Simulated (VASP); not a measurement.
# LiTaO2: single point with PBE

The system is LiTaO2.

```
CELL_PARAMETERS angstrom
3.14652 0.00000 0.00000
0.00000 3.14652 0.00000
0.00000 0.00000 8.48967
ATOMIC_POSITIONS crystal
Li 0.50000 0.50000 0.50000
Li 0.00000 0.00000 0.50000
Ta 0.50000 0.00000 0.81592
Ta 0.00000 0.50000 0.18408
O 0.50000 0.00000 0.59533
O 0.00000 0.50000 0.40467
O 0.00000 0.50000 0.82496
O 0.50000 0.00000 0.17504
```

The cell was generated, and may not be a known phase.

```
Program                : VASP 6.6.1
Task                   : single point
Functional             : PBE
Potentials or basis    : VASP PAW PBE potentials, release 64 (Li_sv, Ta_pv, O)
Cutoff                 : 750 eV
k mesh                 : 6 × 6 × 2
Occupations            : gaussian, width 0.1 eV
Spin                   : collinear spin
Starting moments       : [0.0, 0.0, 1.0, 1.0, 0.0, 0.0, 0.0, 0.0] μB
Dipole correction      : no
Further INCAR settings : ALGO = Normal; EDIFF = 1e-06; NBANDS = 40
```

```yaml
Pressure: 4.1 GPa
Largest_force: 3.654 eV/Å
Net_moment: 0.26 μB per cell
Site_moments: Li +0.00; Ta +0.07; O +0.00, +0.02 (each value once) μB
Valence_electrons_inside_the_program's_atomic_spheres: Li 2.19; Ta 8.73; O 5.17, 4.99 (each value once)
```

Forces on the atoms (eV/Å):
```
Li   0.000  0.000  0.000
Li   0.000  0.000  0.000
Ta   0.000  0.000  3.654
Ta   0.000  0.000 -3.654
O    0.000  0.000  0.806
O    0.000  0.000 -0.806
O    0.000  0.000 -1.041
O    0.000  0.000  1.041
```

Stress tensor (GPa, compression positive):
```
1.20 0.00 0.00
0.00 1.20 0.00
0.00 0.00 9.91
```

Levels at points of the mesh, in eV from the Fermi level:
Spin up:
```csv
k point,band 22,band 23,band 24,band 25,band 26,band 27,band 28,band 29,band 30,band 31
"(0.00, 0.00, 0.00)",-5.25,-5.05,-5.05,-3.92,-3.65,-1.10,0.16,0.60,0.60,0.91
"(0.50, 0.00, 0.00)",-5.64,-5.20,-5.20,0.36,0.36,0.97,0.97,1.39,1.39,2.32
"(0.50, 0.50, 0.00)",-6.03,-5.39,-5.39,-1.43,-1.43,0.31,0.31,1.89,1.89,2.94
"(0.00, 0.00, 0.50)",-5.59,-5.12,-5.12,-3.93,-3.64,-0.89,0.40,0.89,0.89,0.91
"(0.50, 0.00, 0.50)",-5.64,-4.85,-4.85,0.53,0.53,0.97,0.97,1.38,1.38,2.18
"(0.50, 0.50, 0.50)",-6.24,-5.55,-5.55,-1.21,-1.21,0.07,0.07,2.05,2.05,2.94
```
Spin down:
| k point | band 22 | band 23 | band 24 | band 25 | band 26 | band 27 | band 28 | band 29 | band 30 | band 31 |
| --- | --- | --- | --- | --- | --- | --- | --- | --- | --- | --- |
| (0.00, 0.00, 0.00) | -5.21 | -5.04 | -5.04 | -3.81 | -3.54 | -1.00 | 0.23 | 0.67 | 0.67 | 0.95 |
| (0.50, 0.00, 0.00) | -5.63 | -5.17 | -5.17 | 0.45 | 0.45 | 1.06 | 1.06 | 1.45 | 1.45 | 2.38 |
| (0.50, 0.50, 0.00) | -6.01 | -5.35 | -5.35 | -1.36 | -1.36 | 0.37 | 0.37 | 1.93 | 1.93 | 3.02 |
| (0.00, 0.00, 0.50) | -5.55 | -5.11 | -5.11 | -3.82 | -3.53 | -0.79 | 0.47 | 0.95 | 0.95 | 0.95 |
| (0.50, 0.00, 0.50) | -5.63 | -4.83 | -4.83 | 0.62 | 0.62 | 1.06 | 1.06 | 1.45 | 1.45 | 2.25 |
| (0.50, 0.50, 0.50) | -6.22 | -5.51 | -5.51 | -1.14 | -1.14 | 0.13 | 0.13 | 2.09 | 2.09 | 3.05 |

Wall time 6.6 min on 1 thread of Oxide Virtual Turin-like Processor (shared host), peak memory 0.35 GiB.

Caveat: the k points lie up to 0.37 Å⁻¹ apart; spin-orbit coupling is left out, which moves the levels of the heavy elements; forces of over 1 eV/Å act on the atoms, so gaps and moduli don't describe the material at rest.
